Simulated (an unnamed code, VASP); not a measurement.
# GaSb in VASP and in the unnamed code

```
CELL_PARAMETERS angstrom
0.00000 3.11900 3.11900
3.11900 0.00000 3.11900
3.11900 3.11900 0.00000
ATOMIC_POSITIONS crystal
Sb 0.75000 0.75000 0.75000
Ga 0.00000 0.00000 0.00000
```

Alike in both runs: task single point; functional PBE-based screened hybrid with a share of 0.25 of exact exchange and HFSCREEN = 0.3; k mesh 4 × 4 × 4; occupations fermi-dirac, width 0.05 eV; no spin polarisation.

|  | VASP | unnamed code |
| --- | --- | --- |
| version | VASP 6.6.1 | unnamed code |
| potentials or method | VASP PAW PBE potentials, release 64 (Sb_d_GW, Ga_d) | unnamed-code PAW |
| plane-wave cutoff (eV) | 400 | 420 |
| valence electrons in the cell | 28 | 28 |

```csv
,VASP,unnamed code,unnamed code less VASP
gap on the k mesh at the Fermi level (eV),0.24,0.25,+0.011
least direct gap on the mesh (eV),0.24,0.25,+0.011
```

VASP's potentials were made for PBE, not for PBE-based screened hybrid.

The k mesh is coarse, so the values compare programs but aren't converged. Neither program's run includes spin-orbit coupling.

Cost of the runs:

|  | VASP | unnamed code |
| --- | --- | --- |
| wall time | not given | 38 s |
| run on | 1 core | 2 threads |
| processor | AMD EPYC 7R13 (Zen 3) | Intel Xeon at 2.5 GHz (Skylake/Cascade Lake) |
| launch command | `mpirun -np 1 vasp_std > vasp.out` | `dft run input.yaml --threads 2 --pin off --max-ram 5632MiB --backend cpu --events-out ev --progress --plain --runs-dir out` |

Each run was timed once on a shared host, so it is rough. A time includes anything else that the run computed. The unnamed code was a development build.
